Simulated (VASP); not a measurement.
Runs of VASP 6.6.1 on HfO2. The structure is that of space group Fm-3m (No. 225), or close to it. The cells are those of the table. 

```csv
level,cell,k mesh,cutoff (eV),gap on the mesh (eV),pressure (GPa)
r2SCAN,"a = 3.605 Å, angles 60.0°, 3 atoms",8 × 8 × 8,660,4.25,-10.0
PBE,"a = 3.597 Å, angles 60.0°, 3 atoms",6 × 6 × 6,600,3.78,(a)
PBE,"a = 3.605 Å, angles 60.0°, 3 atoms",6 × 6 × 6,600,3.76,-3.9
r2SCAN,"a = 3.556 Å, angles 60.0°, 3 atoms",8 × 8 × 8,660,4.37,(b)
```

Alike in all rows: task single point; potentials or basis VASP PAW PBE potentials, release 64 (Hf_pv, O); no spin polarisation; smearing gaussian 0.05 eV.

**Question.** Fill in the values left out.

**Answer.** (a) -2.3; (b) 0.4.

Caveats: spin-orbit coupling is left out, which moves the levels of the heavy elements; the cell stands under tension (at least some runs); the PAW data sets were made with another functional, which shifts forces and pressure a little (at least some runs).

A k mesh can miss the band edges, and the runs leave out spin-orbit coupling on Hf.

Wall time of the runs with 3 atoms in the input: PBE single point (2 runs), 18 s each on one MPI rank of Intel Xeon 8481C; r2SCAN single point (2 runs), 1.7 to 2.1 min each on one MPI rank of Intel Xeon (Emerald Rapids). Each time covers all that its run computed. The hosts were shared with other jobs, which can slow a run.
